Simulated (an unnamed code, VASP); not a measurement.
## Two plane-wave programs on CrSeS

File INCAR:

```
PREC = Accurate
ENCUT = 400
EDIFF = 1E-6
ISMEAR = 1
SIGMA = 0.05
LREAL = False
LASPH = True
NELM = 120
ALGO = Normal
ISIF = 2
LWAVE = False
LCHARG = False
LDIPOL = True
IDIPOL = 3
DIPOL = 0.5 0.5 0.302
GGA = PE
NBANDS = 19
GGA_COMPAT = False
NELMDL = -8
```

KPOINTS

```
Automatic mesh
0
Gamma
  6 6 1
```

File POSCAR:

```
CrSeS
1.0
    3.1546729291      0.0000000000      0.0000000000
   -1.5773364646      2.7320268972      0.0000000000
    0.0000000000      0.0000000000     29.8097977360
Cr S Se
1 1 1
Direct
    0.0000000000      0.0000000000      0.3046117830
    0.3333333333      0.6666666667      0.3508380494
    0.6666666667      0.3333333333      0.2502926433
```

Input for the unnamed code:

```yaml
crystal:
  lattice:
    - [3.1546729291, 0.0, 0.0]
    - [-1.5773364646, 2.7320268972, 0.0]
    - [0.0, 0.0, 29.809797736]
  atoms:
    - { symbol: Cr, position: [0.0, 0.0, 0.304611783] }
    - { symbol: S, position: [0.3333333333, 0.6666666667, 0.3508380494] }
    - { symbol: Se, position: [0.6666666667, 0.3333333333, 0.2502926433] }
  periodic: [true, true, false]
kpoints:
  mp_grid: { grid: [6, 6, 1] }
hamiltonian:
  xc: pbe
scf:
  occupations: { method: cold, width: 0.05 }
  n_extra_bands: 4
output:
  forces: true
  stress: true
  eigenvalues: true
```

Alike in both runs: task single point; functional PBE; k mesh 6 × 6 × 1; no spin polarisation.

|  | VASP | unnamed code |
| --- | --- | --- |
| version | VASP 6.6.1 | unnamed code |
| potentials or method | VASP PAW PBE potentials, release 64 (Cr_pv, S, Se) | plane waves |
| plane-wave cutoff (eV) | 400 | 420 |
| occupations | methfessel-paxton of order 1, width 0.05 eV | cold, width 0.05 eV |
| valence electrons in the cell | 24 | 36 |

```csv
,VASP,unnamed code,unnamed code less VASP
rms of the force components (eV/Å),0.104,0.120,+0.0157
```

Atom by atom the forces differ by 0.017 eV/Å (rms over components). VASP's potentials hold 24 valence electrons a cell and the unnamed code's 36, so a difference there can come from the potentials and not from the codes.

The k mesh is coarse, so the values compare programs but aren't converged.

Time and hardware:

- unnamed code: 1.2 s of wall time on 4 threads of an Arm Neoverse V1, started by `dft run input.yaml --threads 4 --pin off --max-ram 4608MiB --backend cpu --events-out ev --progress --plain --runs-dir out`.

Each run was timed once on a host shared with other jobs, which can slow it. A run may also have computed things that aren't shown. The unnamed code was a development build. These times show the scale of the cost.
